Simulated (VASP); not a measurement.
Set up this calculation in VASP 6.6.1, as the native input.

- Task: G0W0 quasiparticle levels
- Functional: PBE
- Potentials or basis: VASP PAW PBE potentials, release 64 (Si_GW, C_GW)
- Cutoff: 500 eV
- k mesh: 6 × 6 × 6
- Occupations: gaussian, width 0.01 eV
- Spin: no spin polarisation
- Dipole correction: no
- GW scheme: G0W0
- GW iterations: 1
- Cutoff of the response function: 150
- Frequency points: 96
- Empty bands: 87
- Further INCAR settings: ALGO = EVGW0; EDIFF = 1e-08; NBANDS = 91

SiC:

```
Si C
1.0
    -0.01699    2.18285    2.18285
     2.18285   -0.01699    2.18285
     2.18285    2.18285   -0.01699
Si C
1 1
Direct
  0.99967 0.99967 0.99967
  0.25033 0.25033 0.25033
```

These files were run (other wordings do the same):

POSCAR

```
SiC
1.0
   -0.0169860927      2.1828467819      2.1828467819
    2.1828467819     -0.0169860927      2.1828467819
    2.1828467819      2.1828467819     -0.0169860927
Si C
1 1
Direct
   -0.0003253515     -0.0003253515     -0.0003253515
    0.2503253515      0.2503253515      0.2503253515
```

INCAR.step1

```
ALGO = Normal
EDIFF = 1E-8
ENCUT = 500
GGA = PE
ISMEAR = 0
LASPH = True
LCHARG = False
LREAL = False
LWAVE = True
NELM = 60
PREC = Accurate
SIGMA = 0.01
```

INCAR.step2

```
ALGO = Exact
EDIFF = 1E-8
ENCUT = 500
GGA = PE
ISMEAR = 0
ISTART = 1
LASPH = True
LCHARG = False
LOPTICS = True
LREAL = False
LWAVE = True
NBANDS = 91
NELM = 1
PREC = Accurate
SIGMA = 0.01
```

INCAR.step3

```
ALGO = EVGW0
EDIFF = 1E-8
ENCUT = 500
ENCUTGW = 150.0
GGA = PE
ISMEAR = 0
ISTART = 1
LASPH = True
LCHARG = False
LREAL = False
LWAVE = False
NBANDS = 91
NBANDSGW = 12
NELMGW = 1
NOMEGA = 96
OMEGAMAX = 30
PREC = Accurate
PRECFOCK = Fast
SIGMA = 0.01
```

KPOINTS

```
k-points
0
Gamma
  6 6 6
```

Potentials or basis: VASP PAW PBE potentials, release 64 (Si_GW, C_GW).

Launch:

```bash
$ cat potpaw_PBE.64/Si_GW/POTCAR potpaw_PBE.64/C_GW/POTCAR > POTCAR
$ cp INCAR.step1 INCAR
$ mpirun -np 1 vasp_std > vasp.out
$ cp INCAR.step2 INCAR
$ mpirun -np 1 vasp_std > vasp.out
$ cp INCAR.step3 INCAR
$ mpirun -np 1 vasp_std > vasp.out
```

It gave:

```json
{"Quasiparticle gap": "2.09 eV", "Least direct quasiparticle gap": "5.48 eV", "Band gap of the starting levels on the mesh": "1.29 eV", "Least direct gap of the starting levels on the mesh": "4.45 eV"}
```

Caveat: the k points lie up to 0.41 Å⁻¹ apart; bands, screening cutoff and mesh are small and nothing is extrapolated, so the quasiparticle values aren't converged.

Run time: 14 min on 1 thread of Intel Xeon 8259CL (shared host), peak memory 0.46 GiB.
